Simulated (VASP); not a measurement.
# Hf (P6_3/mmc) in VASP: relaxation of cell and atoms with r2SCAN

Aim: the relaxation of cell and atoms of Hf with r2SCAN.

Everything below comes from runs of VASP 6.6.1. Logs are shortened: lines on timing, memory, paths and dates and some standing lists are left out, and cuts for length are marked.

## Step 1: The cell of the first run

The structure is hexagonal, space group P6_3/mmc (No. 194). Conventional cell: a = 3.193 Å, b = 3.193 Å, c = 5.081 Å, α = 90.00°, β = 90.00°, γ = 120.00°. Within 4.1 Å of Hf (site symmetry -6m2) lie 12 Hf at 3.14 to 3.19 Å.

## Step 2: Relaxation of cell and atoms, r2SCAN

POSCAR reads:

```
Hf
1.0
    3.1925545807      0.0000000000      0.0000000000
   -1.5962772903      2.7648333698      0.0000000000
    0.0000000000      0.0000000000      5.0813085874
Hf
2
Direct
    0.3333333333      0.6666666667      0.2500000000
    0.6666666667      0.3333333333      0.7500000000
```

INCAR.step1 reads:

```
  PREC = Accurate
  ENCUT = 600
  ISMEAR = 0
  SIGMA = 0.1
  LREAL = F
  LASPH = T
  NELM = 80
  GGA = PE
  ALGO = Normal
  EDIFF = 1E-4
  LWAVE = T
  LCHARG = F
```

INCAR.step2 reads:

```
  PREC = Accurate
  ENCUT = 600
  EDIFF = 1E-6
  ISMEAR = 0
  SIGMA = 0.1
  LREAL = F
  LASPH = T
  NELM = 80
  ALGO = Normal
  ISIF = 3
  LWAVE = F
  LCHARG = F
  METAGGA = R2SCAN
  LMIXTAU = T
  IBRION = 2
  NSW = 80
  EDIFFG = -0.01
  ISTART = 1
```

KPOINTS reads:

```
Automatic mesh
0
Gamma
  18 18 8
```

Potentials or basis: VASP PAW PBE potentials, release 64 (Hf_pv).

Started as:

```bash
cat potpaw_PBE.64/Hf_pv/POTCAR > POTCAR
cp INCAR.step1 INCAR
mpirun -np 1 vasp_std > vasp.out
cp INCAR.step2 INCAR
mpirun -np 1 vasp_std > vasp.out
```

OUTCAR:

```text
PREC = Accurate
   ENCUT = 600
   EDIFF = 1E-6
   ISMEAR = 0
   LREAL = F
   LASPH = T
   NELM = 80
   ISIF = 3
   METAGGA = R2SCAN
   IBRION = 2
   NSW = 80
   EDIFFG = -0.01
   ISTART = 1

 ion  position               nearest neighbor table
   1  0.333  0.667  0.250-   2 3.14   2 3.14   2 3.14   2 3.14   2 3.14   2 3.14
   2  0.667  0.333  0.750-   1 3.14   1 3.14   1 3.14   1 3.14   1 3.14   1 3.14

  LATTYP: Found a hexagonal cell.
 ALAT       =     3.1925545807
 C/A-ratio  =     1.5916121272

  Lattice vectors:

 A1 = (   3.1925545807,   0.0000000000,   0.0000000000)
 A2 = (  -1.5962772903,   2.7648333698,   0.0000000000)
 A3 = (   0.0000000000,   0.0000000000,   5.0813085874)

Analysis of symmetry for initial positions (statically):
=====================================================================
 Subroutine PRICEL returns:
 Original cell was already a primitive cell.

 Routine SETGRP: Setting up the symmetry group for a
 hexagonal supercell.

 Subroutine GETGRP returns: Found 24 space group operations
 (whereof 12 operations were pure point group operations)
 out of a pool of 24 trial point group operations.

The static configuration has the point symmetry D_3d.
 The point group associated with its full space group is D_6h.

Analysis of symmetry for dynamics (positions and initial velocities):
=====================================================================
 Subroutine PRICEL returns:
 Original cell was already a primitive cell.

 Routine SETGRP: Setting up the symmetry group for a
 hexagonal supercell.

 Subroutine GETGRP returns: Found 24 space group operations
 (whereof 12 operations were pure point group operations)
 out of a pool of 24 trial point group operations.

The dynamic configuration has the point symmetry D_3d.
 The point group associated with its full space group is D_6h.

 Subroutine INISYM returns: Found 24 space group operations
 (whereof 12 operations are pure point group operations),
 and found     1 'primitive' translations

----------------------------------------------------------------------------------------

                                     Primitive cell

  volume of cell :      44.8521

  direct lattice vectors                    reciprocal lattice vectors
     3.192554581  0.000000000  0.000000000     0.313228787  0.180842725  0.000000000
    -1.596277290  2.764833370  0.000000000     0.000000000  0.361685449  0.000000000
     0.000000000  0.000000000  5.081308587     0.000000000  0.000000000  0.196799699

[... 100 lines left out ...]
   IALGO  =     38    algorithm
   IMIX   =      4    mixing-type and parameters
     AMIX     =   0.40;   BMIX     =  1.00
     AMIX_MAG =   1.60;   BMIX_MAG =  1.00
  volume/ion in A,a.u.               =      22.43       151.34
  Fermi-wavevector in a.u.,A,eV,Ry     =   1.250712  2.363502 21.283318  1.564280
  Thomas-Fermi vector in A             =   2.384693
   LORBIT       =      0    0 simple, 1 ext, 2 COOP (PROOUT), +10 PAW based schemes
   METAGGA = R2SCAN    functional components
   LHFCALC =     F    Hartree Fock is set to
   AEXX    =    0.0000 exact exchange contribution
   IVDW    =     0    specifies the selected vdW correction
   LEPSILON=     F    determine dielectric tensor
   LRPA    =     F    only Hartree local field effects (RPA)
 conjugate gradient relaxation of ions
 non-spin polarized calculation
 Gauss-broadening in eV      SIGMA  =   0.10
  energy-cutoff  :      600.00
  volume of cell :       44.85
 maximum number of plane-waves:      1526
 NGX is ok and might be reduce to    28

--------------------------------------- Ionic step        1  -------------------------------------------

 number of electron      20.0000003 magnetization

 Free energy of the ion-electron system (eV)
  ---------------------------------------------------
  ext. energy  EPLUGINS =         0.00000000
  ---------------------------------------------------
  free energy    TOTEN  =       -90.30426123 eV

  energy without entropy =      -90.29749492  energy(sigma->0) =      -90.30087808

------------------------ aborting loop because EDIFF is reached ----------------------------------------

  FORCE on cell =-STRESS in cart. coord.  units (eV):
  Direction    XX          YY          ZZ          XY          YZ          ZX
  --------------------------------------------------------------------------------------
  -------------------------------------------------------------------------------------
  Total       -0.1395687     -0.1395687     -0.5461053     -0.0000000     -0.0000000     -0.0000000
  in kB       -4.9855804     -4.9855804    -19.5076105     -0.0000000     -0.0000000     -0.0000000
  external PRESSURE =      -9.8262571 kB  Pullay stress =       0.0000000 kB
[... 95 lines left out ...]
--------------------------------------- Ionic step        4  -------------------------------------------

 number of electron      20.0000001 magnetization

 Free energy of the ion-electron system (eV)
  ---------------------------------------------------
  ext. energy  EPLUGINS =         0.00000000
  ---------------------------------------------------
  free energy    TOTEN  =       -90.30690823 eV

  energy without entropy =      -90.30061709  energy(sigma->0) =      -90.30376266

 E-fermi :   4.8748     XC(G=0): -12.1852

 val. band max:        4.8537692649   @ k =   0.3889   0.2222   0.3750
 cond. band min:       4.9001647111   @ k =   0.3333   0.2778   0.2500
 fundamental gap:      0.0463954462
 Fermi energy:         4.8747821955

 k-point     1 :       0.0000    0.0000    0.0000
  band No.  band energies     occupation
      1     -27.3753      2.00000
      2     -26.5896      2.00000
      3     -26.5896      2.00000
      4     -26.4551      2.00000
      5     -26.4551      2.00000
      6     -26.4542      2.00000
      7      -2.8998      2.00000
      8       1.0196      2.00000
      9       5.3421      0.00000
     10       6.1984      0.00000
     11       6.1984      0.00000
     12       6.5595      0.00000
     13       7.0911      0.00000
     14       7.0911      0.00000
[... 377 lines left out ...]
      1     -27.1479      2.00000
      2     -26.9968      2.00000
      3     -26.9874      2.00000
      4     -26.8020      2.00000
      5     -26.6871      2.00000
      6     -26.5879      2.00000
      7       1.4028      2.00000
      8       2.3809      2.00000
      9       2.6340      2.00000
     10       3.7283      2.00000
     11       5.5930      0.00000
     12       5.8752      0.00000
     13       6.6656      0.00000
     14      10.2789      0.00000

 [... further k-points ...]
[... 5 lines left out ...]
  --------------------------------------------------------------------------------------
  -------------------------------------------------------------------------------------
  Total       -0.0060493     -0.0060493      0.0020716     -0.0000000      0.0000000     -0.0000000
  in kB       -0.2179730     -0.2179730      0.0746463     -0.0000000      0.0000000     -0.0000000
  external PRESSURE =      -0.1204332 kB  Pullay stress =       0.0000000 kB
[... 17 lines left out ...]
  FREE ENERGIE OF THE ION-ELECTRON SYSTEM (eV)
  ---------------------------------------------------
  free  energy   TOTEN  =       -90.3069082250 eV

  energy  without entropy=      -90.3006170853  energy(sigma->0) =      -90.30376266

 reached required accuracy - stopping structural energy minimisation
```

OUTCAR.step1:

```text
PREC = Accurate
   ENCUT = 600
   ISMEAR = 0
   LREAL = F
   LASPH = T
[... 632 lines left out ...]
 -----------------------------------------------------------------------------------
     -0.00000      1.84322      1.27033         0.000000     -0.000000      0.000000
      1.59628      0.92161      3.81098        -0.000000      0.000000      0.000000
 -----------------------------------------------------------------------------------
    total drift:                                0.000000     -0.000000      0.000000

  FREE ENERGIE OF THE ION-ELECTRON SYSTEM (eV)
  ---------------------------------------------------
  free  energy   TOTEN  =       -19.8541351814 eV

  energy  without entropy=      -19.8473099616  energy(sigma->0) =      -19.85072257
```

Run time: 43 min. Hardware: 1 thread of AMD EPYC 7R13, shared host; peak memory 0.3 GiB.

What came out:

```yaml
Free_energy: -90.3069 eV
Relaxed_volume: 22.23 Å³/atom
Relaxed_cell: a = 3.195 Å, b = 3.195 Å, c = 5.031 Å, α = 90.00°, β = 90.00°, γ = 120.00°
Space_group_after_relaxing_to_0.1_Å: P6_3/mmc (No. 194)
Energy_gained_by_relaxing: 1.3 meV/atom
Ionic_steps: 4
Pressure_after_relaxing: 0.0 GPa
Band_gap_on_the_k_mesh: zero (bands 10 and 11 overlap by 1.81 eV)
```

Step by step:
```csv
step,energy change (eV),largest force (eV/Å),pressure (GPa),volume (Å³)
1,0.0000,0.0000,-0.98,44.85
2,-0.0007,0.0000,1.28,43.96
3,-0.0022,0.0000,0.23,44.37
4,-0.0026,0.0000,-0.01,44.46
```

Final structure:
```yaml
crystal:
  lattice:
    - [3.19467, 0.00000, 0.00000]
    - [-1.59733, 2.76666, 0.00000]
    - [0.00000, 0.00000, 5.03072]
  atoms:
    - { symbol: Hf, position: [0.33333, 0.66667, 0.25000] }
    - { symbol: Hf, position: [0.66667, 0.33333, 0.75000] }
```

Caveat: the PAW data sets were made with another functional, which shifts forces and pressure a little; spin-orbit coupling is left out, which moves the levels of the heavy elements.

The gap in the log of VASP goes by the Fermi energy; the results here count the filled bands.